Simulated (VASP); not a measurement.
## B17SeN17 (a cell with a defect): single point with PBE

B17SeN17 (a cell with a defect):

```
CELL_PARAMETERS angstrom
7.46503 0.00000 0.00000
-3.73252 6.46491 0.00000
0.00000 0.00000 6.49548
ATOMIC_POSITIONS crystal
B 0.08661 0.20730 0.25213
B 0.22484 0.11783 0.71497
B 0.08522 0.53906 0.24847
B 0.23656 0.45542 0.74383
B 0.08501 0.87378 0.24141
B 0.24535 0.79188 0.75114
B 0.42144 0.21044 0.21372
B 0.59289 0.12136 0.76628
B 0.42186 0.53923 0.22334
B 0.42043 0.87381 0.23554
B 0.57393 0.77820 0.76795
B 0.75471 0.20931 0.24451
B 0.90585 0.11495 0.78994
B 0.76177 0.54589 0.14888
B 0.91751 0.46267 0.82486
B 0.75460 0.87323 0.24888
B 0.91393 0.78462 0.81552
N 0.12188 0.22963 0.75061
N 0.19773 0.09724 0.23595
N 0.12890 0.56882 0.75383
N 0.19874 0.42986 0.25061
N 0.13095 0.90066 0.74829
N 0.19770 0.76318 0.24025
N 0.53111 0.09645 0.22326
N 0.45223 0.56313 0.74009
N 0.52921 0.42967 0.18664
N 0.46858 0.90013 0.76016
N 0.53116 0.76299 0.23669
N 0.80543 0.23335 0.81678
N 0.86397 0.09679 0.26819
N 0.83129 0.58168 0.90314
N 0.86442 0.42913 0.23695
N 0.79672 0.89116 0.79452
N 0.86428 0.76442 0.23862
Se 0.51081 0.30584 0.64127
```

```json
{
 "Program": "VASP 6.6.1",
 "Task": "single point",
 "Functional": "PBE",
 "Potentials or basis": "VASP PAW PBE potentials, release 64 (B, N, Se)",
 "Cutoff": "520 eV",
 "k mesh": "1 × 1 × 1, shifted",
 "Occupations": "gaussian, width 0.01 eV",
 "Spin": "collinear spin",
 "Fixed moment": "1 μB"
}
```

- Largest force: 0.258 eV/Å
- Net moment: 1.00 μB per cell
- Site moments: B +0.00, -0.00, +0.04, +0.01 (each value once); N +0.01, +0.00, +0.28, +0.03 (each value once); Se +0.25 μB
- Valence electrons inside the program's atomic spheres: B 2.22, 2.15, 2.21, 2.25, 2.18, 2.20, 2.12, 2.24, 2.01, 2.16, 2.14 (each value once); N 4.06, 4.04, 4.03, 4.02, 3.92, 4.01, 3.97 (each value once); Se 4.00

Forces on the atoms (eV/Å):
```
B   -0.147  0.104  0.024
B    0.013  0.058  0.035
B   -0.174  0.141 -0.019
B    0.241 -0.008 -0.033
B   -0.108  0.112  0.032
B    0.135 -0.052 -0.034
B   -0.172  0.078  0.011
B    0.013 -0.198  0.042
B   -0.160  0.080  0.020
B   -0.156  0.093 -0.021
B    0.026 -0.185  0.047
B   -0.186  0.101 -0.054
B    0.146 -0.085 -0.042
B   -0.113  0.067 -0.018
B    0.172 -0.061 -0.036
B   -0.169  0.116  0.027
B    0.004  0.069 -0.043
N   -0.095 -0.038  0.061
N    0.186 -0.089  0.065
N   -0.231  0.078  0.085
N    0.192 -0.121 -0.063
N   -0.026 -0.034 -0.017
N    0.115 -0.083  0.009
N    0.142 -0.083  0.028
N   -0.061  0.068 -0.037
N    0.123 -0.101 -0.021
N   -0.072  0.170 -0.006
N    0.128 -0.071 -0.021
N   -0.088  0.173  0.031
N    0.187 -0.143 -0.062
N   -0.055 -0.109  0.011
N    0.119 -0.101  0.102
N   -0.034  0.115  0.012
N    0.151 -0.093 -0.035
Se  -0.046  0.032 -0.079
```

Wall time 8.6 min on 1 thread of Intel(R) Xeon(R) Platinum 8488C (Sapphire Rapids), on a shared host, peak memory 0.63 GiB.

Caveat: the k points lie up to 0.49 Å⁻¹ apart; the cell carries a net charge on a neutralising background, which shifts energy and pressure; the total moment is fixed, so each spin has its own Fermi level and the state may be an excited one.
